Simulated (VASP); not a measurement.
Runs of VASP 6.6.1 on AlNi3. The structure is cubic, space group Fm-3m (No. 225). Conventional cell: a = 5.604 Å, b = 5.604 Å, c = 5.604 Å, α = 90.00°, β = 90.00°, γ = 90.00°. Within 3.2 Å of Al (site symmetry m-3m) lie 14 Ni at 2.43 to 2.80 Å. Ni (site symmetry -43m) has 4 Al at 2.43 Å and 10 Ni at 2.43 to 2.80 Å within 3.2 Å. Within 3.2 Å of Ni (site symmetry m-3m) lie 8 Ni at 2.43 Å and 6 Al at 2.80 Å. 

```tsv
smearing	gap on the mesh (eV)	pressure (GPa)
methfessel-paxton 0.02 eV	none	0.1
methfessel-paxton 0.5 eV	none	(a)
methfessel-paxton 0.01 eV	none	0.1
methfessel-paxton 0.3 eV	none	-0.1
methfessel-paxton 0.05 eV	none	0.1
methfessel-paxton 0.1 eV	none	0.1
```

Alike in all rows: task single point; level r2SCAN; potentials or basis VASP PAW PBE potentials, release 64 (Al, Ni); no spin polarisation; cell as given; k mesh 14 × 14 × 14; cutoff (eV) 520.

Task: Estimate the missing entries.

Result: (a) -0.2.

Caveats: the PAW data sets were made with another functional, which shifts forces and pressure a little.

A gap of «none» marks levels without a gap at the run's occupations.

Run times: 6 timed runs behind this (r2SCAN single point; inputs of 4 atoms) took 3.6 to 4.4 min of wall time each (median 4.2 min), on one MPI rank of Intel Xeon 6975P-C (Granite Rapids). Launch command: `mpirun -np 1 vasp_std > vasp.out`. The hosts were shared with other jobs, which can slow a run.
